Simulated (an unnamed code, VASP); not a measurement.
**Al: VASP beside the unnamed code**

```
Al
1.0
    -2.46559    2.50947    1.33809
     2.46559   -2.50947    1.33809
     2.46559    2.50947   -1.33809
Al
2
Direct
  0.37500 0.12500 0.25000
  0.62500 0.87500 0.75000
```

Alike in both runs: task relaxation of cell and atoms; functional PBE; k mesh 8 × 8 × 8; occupations gaussian, width 0.1 eV; no spin polarisation.

|  | VASP | unnamed code |
| --- | --- | --- |
| version | VASP 6.6.1 | unnamed code |
| potentials or method | VASP PAW PBE potentials, release 64 (Al), cutoff 600 eV | scalar-relativistic, plane waves, PAW |
| valence electrons in the cell | 6 | 6 |

```csv
,VASP,unnamed code,unnamed code less VASP
"gap on the k mesh at the Fermi level, each at its own relaxed structure (eV)",none,none,-
relaxed volume (Å³/atom),19.22,18.73,-0.493
relaxed cell length with the largest relative difference (Å),3.991,3.960,-0.0315
```

A gap of «none» marks a metal or a gap that the smearing closes.

Noted on VASP's run: the volume moved by over 15 %.

Time and hardware:

- unnamed code: 37 s of wall time on 1 thread of an Arm Neoverse N1, started by `dft run input.yaml --threads 1 --pin off --max-ram 2560MiB --backend cpu --events-out ev --progress --plain --runs-dir out`.

Each run was timed once on a host shared with other jobs, which can slow it. The unnamed code's time covers its whole relaxation, of 13 steps. The unnamed code was a development build.
